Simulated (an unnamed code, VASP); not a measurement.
**TiO2 in VASP and in the unnamed code**

```
Ti O
1.0
     4.53542    0.00000    0.00000
     0.00000    4.53542    0.00000
     0.00000    0.00000    2.91421
Ti O
2 4
Direct
  0.00000 0.00000 0.00000
  0.50000 0.50000 0.50000
  0.30324 0.30324 0.00000
  0.19676 0.80324 0.50000
  0.69676 0.69676 0.00000
  0.80324 0.19676 0.50000
```

Alike in both runs: functional r2SCAN; k mesh 6 × 6 × 10; occupations fermi-dirac, width 0.02 eV; no spin polarisation.

The unnamed code relaxed the structure, and its values are those at the end. VASP's run is a single point on that final structure, the one shown.

|  | VASP | unnamed code |
| --- | --- | --- |
| version | VASP 6.6.1 | unnamed code |
| potentials or method | VASP PAW PBE potentials, release 64 (Ti_sv, O) | PAW plane waves |
| plane-wave cutoff (eV) | 520 | 500 |
| valence electrons in the cell | 48 | 48 |

The unnamed code gave:

- gap on the k mesh at the Fermi level (eV): 2.28
- pressure (GPa): 10.7
- rms of the force components (eV/Å): 0.001

Question: Estimate VASP's values.

Answer: gap on the k mesh at the Fermi level (eV): 2.28; pressure (GPa): 12.0; rms of the force components (eV/Å): 0.014.

VASP's potentials were made for PBE, not for r2SCAN. With one functional, cell and mesh, what is left measures potentials, basis and numerics. The unnamed code's warnings: stress scf threshold loose.

Time and hardware:

- unnamed code: 44 s of wall time on 2 threads of an Intel Xeon 6975P-C (Granite Rapids), started by `dft run input.yaml --threads 2 --pin off --max-ram 5120MiB --backend cpu --events-out ev --progress --plain --runs-dir out`.

Each run was timed once on a shared host, so it is rough. The unnamed code's time covers its whole relaxation, of 4 steps. The unnamed code was a development build. These times show the scale of the cost.
